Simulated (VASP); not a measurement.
SbAs, 2 atoms in the cell. The cell holds a slab with vacuum, 2 atoms: a = 4.015 Å, b = 4.015 Å, c = 28.000 Å, α = 90.00°, β = 90.00°, γ = 120.00°. 

* Program: VASP 6.6.1
* Task: single point
* Functional: PBE
* Dispersion: D3(BJ)
* Potentials or basis: VASP PAW PBE potentials, release 64 (As, Sb)
* Cutoff: 400 eV
* k mesh: 9 × 9 × 1
* Occupations: gaussian, width 0.02 eV
* Spin: no spin polarisation
* Dipole correction: yes
* Further INCAR settings: ALGO = Normal; EDIFF = 1e-06; NBANDS = 12; NELMDL = -8

Potentials or basis: VASP PAW PBE potentials, release 64 (As, Sb).

Command:

```sh
$ cat potpaw_PBE.64/As/POTCAR potpaw_PBE.64/Sb/POTCAR > POTCAR
$ mpirun -np 1 vasp_std > vasp.out
```

Hardware: 1 thread of AMD EPYC 7R43 64-Core Processor (Zen 3), with other jobs on the host.

Problem. How long does it take, and how much memory?

Solution. It took 2.4 min on 1 thread of AMD EPYC 7R43 64-Core Processor (Zen 3), with other jobs on the host, peak memory 0.34 GiB. Counts: scf iterations 22, k points 12.
